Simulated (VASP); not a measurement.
# TeF (Fm-3m) in VASP: notebook

The runs below take TeF through single point, relaxation of cell and atoms, with PBE.

Program: VASP 6.6.1. These are calculated values, not measurements. Logs are shortened: lines on timing, memory, paths and dates and some standing lists are left out, and cuts for length are marked.

## (1) The cell of the first run

The structure is cubic, space group Fm-3m (No. 225). Conventional cell: a = 5.490 Å, b = 5.490 Å, c = 5.490 Å, α = 90.00°, β = 90.00°, γ = 90.00°. Within 3.6 Å of Te (site symmetry m-3m) lie 6 F at 2.75 Å. F (site symmetry m-3m) has 6 Te at 2.75 Å within 3.6 Å.

The cell was generated, and may not be a known phase.

## (2) Single point, PBE

The input, INCAR:

```
ALGO = Normal ; EDIFF = 1E-6
ENCUT = 520 ; GGA = PE
ISIF = 2 ; ISMEAR = 0
LASPH = True ; LCHARG = True
LELF = True ; LREAL = False
LVHAR = True ; LWAVE = False
NBANDS = 14 ; NELM = 100
PREC = Accurate ; SIGMA = 0.1
```

The input, KPOINTS:

```
k-points
0
Gamma
  18 18 18
```

The input, POSCAR:

```
TeF
1.0
    0.0000000000      2.7450028380      2.7450028380
    2.7450028380      0.0000000000      2.7450028380
    2.7450028380      2.7450028380      0.0000000000
Te F
1 1
Direct
    0.0000000000      0.0000000000      0.0000000000
    0.5000000000      0.5000000000      0.5000000000
```

Potentials or basis: VASP PAW PBE potentials, release 64 (Te, F).

The run is started by

```bash
$ cat potpaw_PBE.64/Te/POTCAR potpaw_PBE.64/F/POTCAR > POTCAR
$ mpirun -np 1 vasp_std > vasp.out
```

OUTCAR:

```text
EDIFF = 1E-6
   ENCUT = 520
   GGA = PE
   ISIF = 2
   ISMEAR = 0
   LASPH = True
   LREAL = False
   NELM = 100
   PREC = Accurate

 ion  position               nearest neighbor table
   1  0.000  0.000  0.000-   2 2.75   2 2.75   2 2.75   2 2.75   2 2.75   2 2.75
   2  0.500  0.500  0.500-   1 2.75   1 2.75   1 2.75   1 2.75   1 2.75   1 2.75

  LATTYP: Found a face centered cubic cell.
 ALAT       =     5.4900056760

  Lattice vectors:

 A1 = (   0.0000000000,   2.7450028380,   2.7450028380)
 A2 = (   2.7450028380,   0.0000000000,   2.7450028380)
 A3 = (   2.7450028380,   2.7450028380,   0.0000000000)

Analysis of symmetry for initial positions (statically):
=====================================================================
 Subroutine PRICEL returns:
 Original cell was already a primitive cell.

 Routine SETGRP: Setting up the symmetry group for a
 face centered cubic supercell.

 Subroutine GETGRP returns: Found 48 space group operations
 (whereof 48 operations were pure point group operations)
 out of a pool of 48 trial point group operations.

The static configuration has the point symmetry O_h .

Analysis of symmetry for dynamics (positions and initial velocities):
=====================================================================
 Subroutine PRICEL returns:
 Original cell was already a primitive cell.

 Routine SETGRP: Setting up the symmetry group for a
 face centered cubic supercell.

 Subroutine GETGRP returns: Found 48 space group operations
 (whereof 48 operations were pure point group operations)
 out of a pool of 48 trial point group operations.

The dynamic configuration has the point symmetry O_h .

 Subroutine INISYM returns: Found 48 space group operations
 (whereof 48 operations are pure point group operations),
 and found     1 'primitive' translations

----------------------------------------------------------------------------------------

                                     Primitive cell

  volume of cell :      41.3674

  direct lattice vectors                    reciprocal lattice vectors
     0.000000000  2.745002838  2.745002838    -0.182149174  0.182149174  0.182149174
     2.745002838  0.000000000  2.745002838     0.182149174 -0.182149174  0.182149174
     2.745002838  2.745002838  0.000000000     0.182149174  0.182149174 -0.182149174

  length of vectors
     3.882020242  3.882020242  3.882020242     0.315491624  0.315491624  0.315491624

  position of ions in fractional coordinates (direct lattice)
     0.000000000  0.000000000  0.000000000
     0.500000000  0.500000000  0.500000000

  ion indices of the primitive-cell ions
   primitive index   ion index
                 1           1
                 2           2

----------------------------------------------------------------------------------------

 KPOINTS: k-points

Automatic generation of k-mesh.
 Grid dimensions read from file:
 generate k-points for:   18   18   18

 Generating k-lattice:

  Cartesian coordinates                     Fractional coordinates (reciprocal lattice)
    -0.010119399  0.010119399  0.010119399     0.055555556  0.000000000  0.000000000
     0.010119399 -0.010119399  0.010119399     0.000000000  0.055555556  0.000000000
     0.010119399  0.010119399 -0.010119399     0.000000000  0.000000000  0.055555556

  Length of vectors
     0.017527312  0.017527312  0.017527312

  Shift w.r.t. Gamma in fractional coordinates (k-lattice)
     0.000000000  0.000000000  0.000000000

 Subroutine IBZKPT returns following result:
 ===========================================

 Found    195 irreducible k-points:

 Following reciprocal coordinates:
            Coordinates               Weight
  0.000000  0.000000  0.000000      1.000000
  0.055556  0.000000  0.000000      8.000000
  0.111111  0.000000  0.000000      8.000000
  0.166667  0.000000  0.000000      8.000000
  0.222222  0.000000  0.000000      8.000000
  0.277778  0.000000  0.000000      8.000000
[... 16 lines left out ...]
 -0.277778  0.055556  0.000000     24.000000
 -0.222222  0.055556  0.000000     24.000000
 [... further k-points ...]
   k-points           NKPTS =    195   k-points in BZ     NKDIM =    195   number of bands    NBANDS=     14
   number of dos      NEDOS =    301   number of ions     NIONS =      2
   total plane-waves  NPLWV =  27000
   dimension x,y,z NGX =    30 NGY =   30 NGZ =   30
   dimension x,y,z NGXF=    60 NGYF=   60 NGZF=   60
   ions per type =               1   1
   NGX,Y,Z   is equivalent  to a cutoff of  12.85, 12.85, 12.85 a.u.
   NGXF,Y,Z  is equivalent  to a cutoff of  25.69, 25.69, 25.69 a.u.
 SYSTEM =  unknown system
   PREC   = accura    normal or accurate (medium, high low for compatibility)
   ISTART =      0    job   : 0-new  1-cont  2-samecut
   ICHARG =      2    charge: 1-file 2-atom 10-const
   ISPIN  =      1    spin polarized calculation?
   LNONCOLLINEAR =      F non collinear calculations
   LSORBIT =      F    spin-orbit coupling
   LASPH  =      T    aspherical Exc in radial PAW
   ENCUT  =  520.0 eV  38.22 Ry    6.18 a.u.   7.22  7.22  7.22*2*pi/ulx,y,z
   NELM   =    100;   NELMIN=  2; NELMDL= -5     # of ELM steps
   EDIFF  = 0.1E-05   stopping-criterion for ELM
   LREAL  =      F    real-space projection
   EDIFFG = 0.1E-04   stopping-criterion for IOM
   NSW    =      0    number of steps for IOM
   IBRION =     -1    ionic relax: 0-MD 1-quasi-New 2-CG
   NFREE  =      0    steps in history (QN), initial steepest desc. (CG)
   ISIF   =      2    stress and relaxation
   ISYM   =      2    0-nonsym 1-usesym 2-fastsym
   POTIM  = 0.5000    time-step for ionic-motion
   TEBEG  =    0.0;   TEEND  =   0.0 temperature during run
   PSTRESS=    0.0 pullay stress
   NELECT =      13.0000    total number of electrons
   NUPDOWN=      -1.0000    fix difference up-down
   EMIN   =  10.00;   EMAX   =-10.00  energy-range for DOS
   EFERMI =   0.00;   METHOD = LEGACY
   ISMEAR =     0;   SIGMA  =   0.10  broadening in eV -4-tet -1-fermi 0-gaus
   EFERMI_NEDOS =   21; number of points for ismear=-14 and -15
   IALGO  =     38    algorithm
   IMIX   =      4    mixing-type and parameters
     AMIX     =   0.40;   BMIX     =  1.00
     AMIX_MAG =   1.60;   BMIX_MAG =  1.00
  volume/ion in A,a.u.               =      20.68       139.58
  Fermi-wavevector in a.u.,A,eV,Ry     =   1.113020  2.103304 16.855095  1.238815
  Thomas-Fermi vector in A             =   2.249601
   LORBIT       =      0    0 simple, 1 ext, 2 COOP (PROOUT), +10 PAW based schemes
   GGA     = PE    functional components
   LHFCALC =     F    Hartree Fock is set to
   AEXX    =    0.0000 exact exchange contribution
   IVDW    =     0    specifies the selected vdW correction
   LEPSILON=     F    determine dielectric tensor
   LRPA    =     F    only Hartree local field effects (RPA)
 non-spin polarized calculation
 Gauss-broadening in eV      SIGMA  =   0.10
  energy-cutoff  :      520.00
  volume of cell :       41.37
 maximum number of plane-waves:      1139
 NGX is ok and might be reduce to    30

 number of electron      12.9999995 magnetization

 Free energy of the ion-electron system (eV)
  ---------------------------------------------------
  ext. energy  EPLUGINS =         0.00000000
  ---------------------------------------------------
  free energy    TOTEN  =        -5.16024652 eV

  energy without entropy =       -5.13352735  energy(sigma->0) =       -5.14688693

 E-fermi :   5.2656     XC(G=0):  -9.7022

 val. band max:        5.2651172676   @ k =  -0.4444   0.3889   0.1111
 cond. band min:       5.2699150581   @ k =  -0.2222   0.3333   0.1111
 fundamental gap:      0.0047977904
 Fermi energy:         5.2656075890

 k-point     1 :       0.0000    0.0000    0.0000
  band No.  band energies     occupation
      1     -17.6631      2.00000
      2      -6.3752      2.00000
      3       0.7170      2.00000
      4       0.7170      2.00000
      5       0.7170      2.00000
      6       6.6721      0.00000
      7       6.6721      0.00000
      8       6.6721      0.00000
      9      13.3086      0.00000
     10      13.3086      0.00000
     11      13.3086      0.00000
     12      13.6070      0.00000
     13      15.3573      0.00000
     14      16.4887      0.00000

 k-point     2 :       0.0556    0.0000    0.0000
  band No.  band energies     occupation
      1     -17.6593      2.00000
      2      -6.3691      2.00000
      3       0.7200      2.00000
      4       0.7200      2.00000
      5       0.7279      2.00000
      6       6.4804      0.00000
      7       6.6201      0.00000
      8       6.6201      0.00000
      9      13.1135      0.00000
     10      13.3781      0.00000
     11      13.3781      0.00000
     12      13.8006      0.00000
     13      15.7360      0.00000
     14      16.5283      0.00000

 k-point     3 :       0.1111    0.0000    0.0000
  band No.  band energies     occupation
      1     -17.6498      2.00000
      2      -6.3510      2.00000
      3       0.7288      2.00000
      4       0.7289      2.00000
      5       0.7606      2.00000
      6       5.9788      0.00000
      7       6.4746      0.00000
      8       6.4746      0.00000
      9      12.7317      0.00000
     10      13.5747      0.00000
     11      13.5747      0.00000
     12      14.3421      0.00000
     13      16.6269      0.00000
     14      16.6469      0.00000
[... 324 lines left out ...]
 k-point    23 :      -0.2778    0.0556    0.0000
  band No.  band energies     occupation
      1     -17.5883      2.00000
      2      -6.2121      2.00000
      3       0.6133      2.00000
      4       0.8500      2.00000
      5       1.1249      2.00000
      6       3.6224      2.00000
      7       5.6234      0.00000
      8       5.7320      0.00000
      9      11.9987      0.00000
     10      14.5572      0.00000
     11      14.6978      0.00000
     12      16.8132      0.00000
     13      17.5181      0.00000
     14      17.9295      0.00000

 k-point    24 :      -0.2222    0.0556    0.0000
  band No.  band energies     occupation
      1     -17.6075      2.00000
      2      -6.2587      2.00000
      3       0.6099      2.00000
      4       0.8306      2.00000
      5       1.0087      2.00000
      6       4.2793      2.00000
      7       5.8565      0.00000
      8       5.9698      0.00000
      9      12.1279      0.00000
     10      14.1976      0.00000
     11      14.3937      0.00000
     12      16.2077      0.00000
     13      17.1742      0.00000
     14      17.4443      0.00000

 [... further k-points ...]

------------------------ aborting loop because EDIFF is reached ----------------------------------------

  FORCE on cell =-STRESS in cart. coord.  units (eV):
  Direction    XX          YY          ZZ          XY          YZ          ZX
  --------------------------------------------------------------------------------------
  -------------------------------------------------------------------------------------
  Total       -0.0625724     -0.0625724     -0.0625724      0.0000000      0.0000000      0.0000000
  in kB       -2.4234567     -2.4234567     -2.4234567      0.0000000      0.0000000      0.0000000
  external PRESSURE =      -2.4234567 kB  Pullay stress =       0.0000000 kB

 VOLUME and BASIS-vectors are now :
 -----------------------------------------------------------------------------
  energy-cutoff  :      520.00
  volume of cell :       41.37
      direct lattice vectors                 reciprocal lattice vectors
     0.000000000  2.745002838  2.745002838    -0.182149174  0.182149174  0.182149174
     2.745002838  0.000000000  2.745002838     0.182149174 -0.182149174  0.182149174
     2.745002838  2.745002838  0.000000000     0.182149174  0.182149174 -0.182149174

 POSITION                                       TOTAL-FORCE (eV/Angst)
 -----------------------------------------------------------------------------------
      0.00000      0.00000      0.00000         0.000000     -0.000000      0.000000
      2.74500      2.74500      2.74500        -0.000000      0.000000     -0.000000
 -----------------------------------------------------------------------------------
    total drift:                                0.000000      0.000000      0.000000

  FREE ENERGIE OF THE ION-ELECTRON SYSTEM (eV)
  ---------------------------------------------------
  free  energy   TOTEN  =        -5.1602465177 eV

  energy  without entropy=       -5.1335273500  energy(sigma->0) =       -5.14688693
```

Run time: 2.9 min. Hardware: 1 thread of Intel Xeon Platinum 8488C (Sapphire Rapids), shared host; peak memory 0.25 GiB.

Results:

```
Free energy            : -5.1602 eV
Pressure               : -0.2 GPa
Band gap on the k mesh : zero (an odd number of electrons rules out a gap without spin polarisation)
```

Caveat: spin-orbit coupling is left out, which moves the levels of the heavy elements; an odd number of electrons without spin polarisation forces a metal; a magnetic or distorted state may lie lower.

## (3) Relaxation of cell and atoms, PBE

This run uses another cell than the first one, of 20.88 Å³/atom.

The input, INCAR:

```
SYSTEM = TeF
PREC = Accurate ; ENCUT = 600
EDIFF = 1E-7 ; ISMEAR = 0
SIGMA = 0.1 ; LREAL = .FALSE.
LASPH = .TRUE. ; NELM = 100
ALGO = Normal ; ISIF = 3
LWAVE = .FALSE. ; LCHARG = .FALSE.
GGA = PE ; IBRION = 2
NSW = 100 ; EDIFFG = -0.01
```

The input, KPOINTS:

```
Automatic mesh
0
G
  18 18 18
  0 0 0
```

The input, POSCAR:

```
TeF
1.0
    0.0000000000      2.7536025823      2.7536025823
    2.7536025823      0.0000000000      2.7536025823
    2.7536025823      2.7536025823      0.0000000000
Te F
1 1
Direct
    0.0000000000      0.0000000000      0.0000000000
    0.5000000000      0.5000000000      0.5000000000
```

Potentials or basis: VASP PAW PBE potentials, release 64 (Te, F).

The run is started by

```bash
$ cat potpaw_PBE.64/Te/POTCAR potpaw_PBE.64/F/POTCAR > POTCAR
$ mpirun -np 1 vasp_std > vasp.out
```

It took 2.3 min on 1 thread of Intel Xeon Platinum 8488C (Sapphire Rapids), shared host; peak memory 0.26 GiB.

The run converged. Its results:

| Item | Value |
| --- | --- |
| Free energy | -5.1624 eV |
| Relaxed volume | 20.56 Å³/atom |
| Relaxed cell | a = 3.874 Å, b = 3.874 Å, c = 3.874 Å, α = 60.00°, β = 60.00°, γ = 60.00° |
| Space group after relaxing (to 0.1 Å) | Fm-3m (No. 225) |
| Energy gained by relaxing | 0.9 meV/atom |
| Ionic steps | 2 |
| Pressure after relaxing | -0.1 GPa |
| Band gap on the k mesh | zero (an odd number of electrons rules out a gap without spin polarisation) |

The path:
```
step  energy change (eV)  largest force (eV/Å)  pressure (GPa)  volume (Å³)
   1              0.0000                0.0000           -0.82        41.76
   2             -0.0018                0.0000           -0.06        41.11
```

Final structure:
```
Te F
1.0
     0.00000    2.73934    2.73934
     2.73934    0.00000    2.73934
     2.73934    2.73934    0.00000
Te F
1 1
Cartesian
  0.0000 0.0000 0.0000
  2.7393 2.7393 2.7393
```

Levels at points of the mesh, in eV from the Fermi level:
```csv
k point,band 2,band 3,band 4,band 5,band 6,band 7,band 8,band 9,band 10
"(0.00, 0.00, 0.00)",-11.66,-4.59,-4.59,-4.59,1.42,1.42,1.42,8.04,8.04
"(0.50, 0.00, 0.00)",-11.42,-4.45,-4.45,-3.59,-3.32,-0.04,-0.04,6.51,10.03
"(0.50, 0.50, 0.00)",-10.52,-6.57,-5.27,-5.27,-0.39,0.66,0.66,4.37,8.40
```

Caveat: spin-orbit coupling is left out, which moves the levels of the heavy elements; an odd number of electrons without spin polarisation forces a metal; a magnetic or distorted state may lie lower.
